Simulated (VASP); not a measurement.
# Si (Fd-3m) in VASP: notebook

Aim: see how the results for Si move with the level of theory and the settings. Levels: PBE, r2SCAN, B3LYP. Tasks: single point.

All numbers are computed with VASP 6.6.1; they aren't measurements. Logs are shortened: lines on timing, memory, paths and dates and some standing lists are left out, and cuts for length are marked.

## 1. The cell of the first run

It takes space group Fd-3m (No. 227, cubic). Conventional cell: a = 5.427 Å, b = 5.427 Å, c = 5.427 Å, α = 90.00°, β = 90.00°, γ = 90.00°. Si (site symmetry -43m) has 4 Si at 2.35 Å within 3.1 Å.

## 2. Single point, PBE

File INCAR:

```
PREC = Accurate
ENCUT = 500
EDIFF = 1E-6
ISMEAR = -1
SIGMA = 0.02
LREAL = False
LASPH = True
NELM = 120
ALGO = Normal
ISIF = 2
LWAVE = False
LCHARG = True
GGA = PE
LELF = True
LVHAR = True
NBANDS = 11
GGA_COMPAT = False
```

File KPOINTS:

```
regular mesh
0
Gamma
  4 4 4
```

File POSCAR:

```
Si
1.0
    3.8375530000      0.0000000000      0.0000000000
    1.9187765000      3.3234183864      0.0000000000
    1.9187765000      1.1078061288      3.1333489036
Si
2
Direct
    0.7500000000      0.7500000000      0.7500000000
    0.5000000000      0.5000000000      0.5000000000
```

Potentials or basis: VASP PAW PBE potentials, release 64 (Si).

The run is started by

```sh
> cat potpaw_PBE.64/Si/POTCAR > POTCAR
> mpirun -np 1 vasp_std > vasp.out
```

OUTCAR:

```text
PREC = Accurate
   ENCUT = 500
   EDIFF = 1E-6
   ISMEAR = -1
   LREAL = False
   LASPH = True
   NELM = 120
   ISIF = 2
   GGA = PE

 ion  position               nearest neighbor table
   1  0.750  0.750  0.750-   2 2.35   2 2.35   2 2.35   2 2.35
   2  0.500  0.500  0.500-   1 2.35   1 2.35   1 2.35   1 2.35

  LATTYP: Found a face centered cubic cell.
 ALAT       =     5.4271194990

  Lattice vectors:

 A1 = (   3.8375530000,   0.0000000000,   0.0000000000)
 A2 = (   1.9187765000,   3.3234183864,   0.0000000000)
 A3 = (   1.9187765000,   1.1078061288,   3.1333489036)

Analysis of symmetry for initial positions (statically):
=====================================================================
 Subroutine PRICEL returns:
 Original cell was already a primitive cell.

 Routine SETGRP: Setting up the symmetry group for a
 face centered cubic supercell.

 Subroutine GETGRP returns: Found 48 space group operations
 (whereof 24 operations were pure point group operations)
 out of a pool of 48 trial point group operations.

The static configuration has the point symmetry T_d .
 The point group associated with its full space group is O_h .

Analysis of symmetry for dynamics (positions and initial velocities):
=====================================================================
 Subroutine PRICEL returns:
 Original cell was already a primitive cell.

 Routine SETGRP: Setting up the symmetry group for a
 face centered cubic supercell.

 Subroutine GETGRP returns: Found 48 space group operations
 (whereof 24 operations were pure point group operations)
 out of a pool of 48 trial point group operations.

The dynamic configuration has the point symmetry T_d .
 The point group associated with its full space group is O_h .

 Subroutine INISYM returns: Found 48 space group operations
 (whereof 24 operations are pure point group operations),
 and found     1 'primitive' translations

----------------------------------------------------------------------------------------

                                     Primitive cell

  volume of cell :      39.9621

  direct lattice vectors                    reciprocal lattice vectors
     3.837553000  0.000000000  0.000000000     0.260582720 -0.150447504 -0.106382450
     1.918776500  3.323418386  0.000000000     0.000000000  0.300895007 -0.106382450
     1.918776500  1.107806129  3.133348904     0.000000000  0.000000000  0.319147350

  length of vectors
     3.837553000  3.837553000  3.837553000     0.319147350  0.319147350  0.319147350

[... 69 lines left out ...]
   ISIF   =      2    stress and relaxation
   ISYM   =      2    0-nonsym 1-usesym 2-fastsym
   POTIM  = 0.5000    time-step for ionic-motion
   TEBEG  =    0.0;   TEEND  =   0.0 temperature during run
   PSTRESS=    0.0 pullay stress
   NELECT =       8.0000    total number of electrons
   NUPDOWN=      -1.0000    fix difference up-down
   EMIN   =  10.00;   EMAX   =-10.00  energy-range for DOS
   EFERMI =   0.00;   METHOD = LEGACY
   ISMEAR =    -1;   SIGMA  =   0.02  broadening in eV -4-tet -1-fermi 0-gaus
   EFERMI_NEDOS =   21; number of points for ismear=-14 and -15
   IALGO  =     38    algorithm
   IMIX   =      4    mixing-type and parameters
     AMIX     =   0.40;   BMIX     =  1.00
     AMIX_MAG =   1.60;   BMIX_MAG =  1.00
  volume/ion in A,a.u.               =      19.98       134.84
  Fermi-wavevector in a.u.,A,eV,Ry     =   0.957684  1.809760 12.478694  0.917158
  Thomas-Fermi vector in A             =   2.086724
   LORBIT       =      0    0 simple, 1 ext, 2 COOP (PROOUT), +10 PAW based schemes
   GGA     = PE    functional components
   LHFCALC =     F    Hartree Fock is set to
   AEXX    =    0.0000 exact exchange contribution
   IVDW    =     0    specifies the selected vdW correction
   LEPSILON=     F    determine dielectric tensor
   LRPA    =     F    only Hartree local field effects (RPA)
 non-spin polarized calculation
  energy-cutoff  :      500.00
  volume of cell :       39.96
 maximum number of plane-waves:      1036
   NGX = 13   NGY = 13   NGZ = 13

 number of electron       8.0000001 magnetization

 Free energy of the ion-electron system (eV)
  ---------------------------------------------------
  ext. energy  EPLUGINS =         0.00000000
  ---------------------------------------------------
  free energy    TOTEN  =       -10.65553968 eV

  energy without entropy =      -10.65553967  energy(sigma->0) =      -10.65553968

 E-fermi :   6.2275     XC(G=0):  -9.3904

 val. band max:        5.8899614201   @ k =   0.0000   0.0000   0.0000
 cond. band min:       6.5790395644   @ k =   0.5000   0.5000   0.0000
 fundamental gap:      0.6890781443
 Fermi energy:         6.2274543064

 k-point     1 :       0.0000    0.0000    0.0000
  band No.  band energies     occupation
      1      -6.0897      2.00000
      2       5.8900      2.00000
      3       5.8900      2.00000
      4       5.8900      2.00000
      5       8.4381      0.00000
      6       8.4381      0.00000
      7       8.4381      0.00000
      8       9.2899      0.00000
      9      13.5886      0.00000
     10      13.5886      0.00000
     11      13.8560      0.00000
[... 85 lines left out ...]
 k-point     8 :      -0.2500    0.5000    0.2500
  band No.  band energies     occupation
      1      -1.7690      2.00000
      2      -1.7690      2.00000
      3       2.0188      2.00000
      4       2.0188      2.00000
      5      10.1467      0.00000
      6      10.1467      0.00000
      7      10.8880      0.00000
      8      10.8880      0.00000
      9      16.4768      0.00000
     10      16.4768      0.00000
     11      18.9379      0.00000

------------------------ aborting loop because EDIFF is reached ----------------------------------------

  FORCE on cell =-STRESS in cart. coord.  units (eV):
  Direction    XX          YY          ZZ          XY          YZ          ZX
  --------------------------------------------------------------------------------------
  -------------------------------------------------------------------------------------
  Total        0.6945178      0.6945178      0.6945178      0.0000000     -0.0000000      0.0000000
  in kB       27.8449101     27.8449101     27.8449101      0.0000000     -0.0000000      0.0000000
  external PRESSURE =      27.8449101 kB  Pullay stress =       0.0000000 kB

 VOLUME and BASIS-vectors are now :
 -----------------------------------------------------------------------------
  energy-cutoff  :      500.00
  volume of cell :       39.96
      direct lattice vectors                 reciprocal lattice vectors
     3.837553000  0.000000000  0.000000000     0.260582720 -0.150447504 -0.106382450
     1.918776500  3.323418386  0.000000000     0.000000000  0.300895007 -0.106382450
     1.918776500  1.107806129  3.133348904     0.000000000  0.000000000  0.319147350

 POSITION                                       TOTAL-FORCE (eV/Angst)
 -----------------------------------------------------------------------------------
      5.75633      3.32342      2.35001        -0.000000     -0.000000     -0.000000
      3.83755      2.21561      1.56667         0.000000      0.000000      0.000000
 -----------------------------------------------------------------------------------
    total drift:                               -0.000000     -0.000000      0.000000

  FREE ENERGIE OF THE ION-ELECTRON SYSTEM (eV)
  ---------------------------------------------------
  free  energy   TOTEN  =       -10.6555396780 eV

  energy  without entropy=      -10.6555396748  energy(sigma->0) =      -10.65553968
```

stdout:

```text
POSCAR found type information on POSCAR Si
 POSCAR found :  1 types and       2 ions
 scaLAPACK will be used
 LDA part: xc-table for (Slater+PW92), standard interpolation
 POSCAR, INCAR and KPOINTS ok, starting setup
 FFT: planning ... GRIDC
 FFT: planning ... GRID_SOFT
 FFT: planning ... GRID
 WAVECAR not read
 entering main loop
```

Run time: 4.2 s. Hardware: 1 thread of Intel Xeon Platinum 8259CL at 2.50GHz (Skylake/Cascade Lake), shared host; peak memory 0.14 GiB.

What came out:

```
Free energy            : -10.6555 eV
Pressure               : 2.8 GPa
Band gap on the k mesh : 0.69 eV (least direct gap 2.55 eV)
```

Levels at points of the mesh, in eV from the valence-band top:
```
           k point  band 2  band 3  band 4  band 5  band 6  band 7
(0.00, 0.00, 0.00)    0.00    0.00    0.00    2.55    2.55    2.55
(0.50, 0.00, 0.00)   -6.99   -1.20   -1.20    1.54    3.32    3.32
(0.50, 0.50, 0.00)   -7.82   -2.86   -2.86    0.69    0.69   10.12
```

Caveat: the k points lie up to 0.50 Å⁻¹ apart. A k mesh can miss the band edges.

## 3. Single point, r2SCAN

POSCAR is that of step 2.

File INCAR.step1:

```
ALGO     = Normal         # electronic algorithm
EDIFF    = 1E-5           # SCF threshold, eV
ENCUT    = 550            # plane-wave cutoff, eV
GGA      = PE             # functional
GGA_COMPAT= F            
ISMEAR   = -1             # smearing method
LASPH    = T              # aspherical terms in the spheres
LCHARG   = F              # write CHGCAR
LREAL    = F              # projectors in reciprocal space
LWAVE    = T              # write WAVECAR
NBANDS   = 11             # bands
NELM     = 120            # most SCF steps
PREC     = Accurate       # precision mode
SIGMA    = 0.02           # smearing width, eV
```

File INCAR.step2:

```
ALGO     = Normal         # electronic algorithm
EDIFF    = 1E-6           # SCF threshold, eV
ENCUT    = 550            # plane-wave cutoff, eV
GGA_COMPAT= F            
ISIF     = 2              # what is computed and relaxed
ISMEAR   = -1             # smearing method
ISTART   = 1            
LASPH    = T              # aspherical terms in the spheres
LCHARG   = F              # write CHGCAR
LMIXTAU  = T            
LREAL    = F              # projectors in reciprocal space
LWAVE    = F              # write WAVECAR
METAGGA  = R2SCAN         # meta-GGA
NBANDS   = 11             # bands
NELM     = 120            # most SCF steps
PREC     = Accurate       # precision mode
SIGMA    = 0.02           # smearing width, eV
```

File KPOINTS:

```
k-points
0
Gamma
  4 4 4
```

Potentials or basis: VASP PAW PBE potentials, release 64 (Si).

The run is started by

```sh
> cat potpaw_PBE.64/Si/POTCAR > POTCAR
> cp INCAR.step1 INCAR
> mpirun -np 1 vasp_std > vasp.out
> cp INCAR.step2 INCAR
> mpirun -np 1 vasp_std > vasp.out
```

Run time: 19 s. Hardware: 1 thread of Intel Xeon Platinum 8259CL at 2.50GHz (Skylake/Cascade Lake), shared host; peak memory 0.16 GiB.

The run converged. Its results:

```yaml
Free_energy: -17.3701 eV
Pressure: 1.3 GPa
Band_gap_on_the_k_mesh: 0.90 eV (least direct gap 2.75 eV)
```

Levels at points of the mesh, in eV from the valence-band top:
```csv
k point,band 1,band 2,band 3,band 4,band 5,band 6,band 7,band 8,band 9
"(0.00, 0.00, 0.00)",-12.54,0.00,0.00,0.00,2.75,2.75,2.75,4.02,8.11
"(0.50, 0.00, 0.00)",-10.08,-7.28,-1.28,-1.28,1.89,3.57,3.57,8.31,11.16
"(0.50, 0.50, 0.00)",-8.16,-8.16,-3.02,-3.02,0.90,0.90,10.90,10.90,11.62
```

Caveat: the k points lie up to 0.50 Å⁻¹ apart; the PAW data sets were made with another functional, which shifts forces and pressure a little. r2SCAN opens gaps a little over a GGA but as a rule still falls short of measured ones.

## 4. Single point, B3LYP

POSCAR is that of step 3.

File INCAR.step1:

```
SYSTEM = Si
ALGO = Normal
EDIFF = 1E-5
ENCUT = 400
GGA = PE
GGA_COMPAT = .FALSE.
ISIF = 2
ISMEAR = -1
LASPH = .TRUE.
LCHARG = .FALSE.
LREAL = .FALSE.
LWAVE = .TRUE.
NBANDS = 11
NELM = 120
PREC = Accurate
SIGMA = 0.02
```

File INCAR.step2:

```
SYSTEM = Si
AEXX = 0.2
AGGAC = 0.81
AGGAX = 0.72
ALDAC = 0.19
ALGO = Normal
EDIFF = 1E-6
ENCUT = 400
GGA = B3
GGA_COMPAT = .FALSE.
ISIF = 2
ISMEAR = -1
ISTART = 1
LASPH = .TRUE.
LCHARG = .FALSE.
LHFCALC = .TRUE.
LREAL = .FALSE.
LWAVE = .FALSE.
NBANDS = 11
NELM = 120
PREC = Accurate
PRECFOCK = Normal
SIGMA = 0.02
```

File KPOINTS:

```
k-points
0
G
  4 4 4
  0 0 0
```

The run is started by

```sh
> cat potpaw_PBE.64/Si/POTCAR > POTCAR
> cp INCAR.step1 INCAR
> mpirun -np 1 vasp_std > vasp.out
> cp INCAR.step2 INCAR
> mpirun -np 1 vasp_std > vasp.out
```

It took 67 s on 1 thread of Intel Xeon Platinum 8259CL at 2.50GHz (Skylake/Cascade Lake), shared host; peak memory 0.14 GiB.

The run converged. Its results:

| Quantity | Value |
| --- | --- |
| Free energy | -11.7186 eV |
| Pressure | 3.5 GPa |
| Band gap on the k mesh | 2.04 eV (least direct gap 3.94 eV) |

Levels at points of the mesh, in eV from the valence-band top:
```tsv
k point	band 1	band 2	band 3	band 4	band 5	band 6	band 7	band 8
(0.00, 0.00, 0.00)	-12.97	0.00	0.00	0.00	3.94	3.94	3.94	4.77
(0.50, 0.00, 0.00)	-10.47	-7.49	-1.27	-1.27	2.85	4.80	4.80	9.41
(0.50, 0.50, 0.00)	-8.48	-8.48	-3.02	-3.02	2.04	2.04	11.94	11.94
```

Caveat: the k points lie up to 0.50 Å⁻¹ apart; the PAW data sets were made with another functional, which shifts forces and pressure a little. A k mesh can miss the band edges.

## 5. Summary

| level | cutoff (eV) | grid for exact exchange (PRECFOCK) | share of exact exchange | gap on the mesh (eV) | pressure (GPa) |
| --- | --- | --- | --- | --- | --- |
| PBE | 500 | - | - | 0.69 | 2.8 |
| r2SCAN | 550 | - | - | 0.90 | 1.3 |
| B3LYP | 400 | Normal | 0.2 | 2.04 | 3.5 |

Alike in all rows: task single point; potentials or basis VASP PAW PBE potentials, release 64 (Si); no spin polarisation; cell as given; k mesh 4 × 4 × 4; smearing fermi-dirac 0.02 eV.

Caveats: all runs use coarse meshes; the PAW data sets were made with another functional, which shifts forces and pressure a little (at least some runs).

Absolute energies hang on the potentials; compare differences alone.
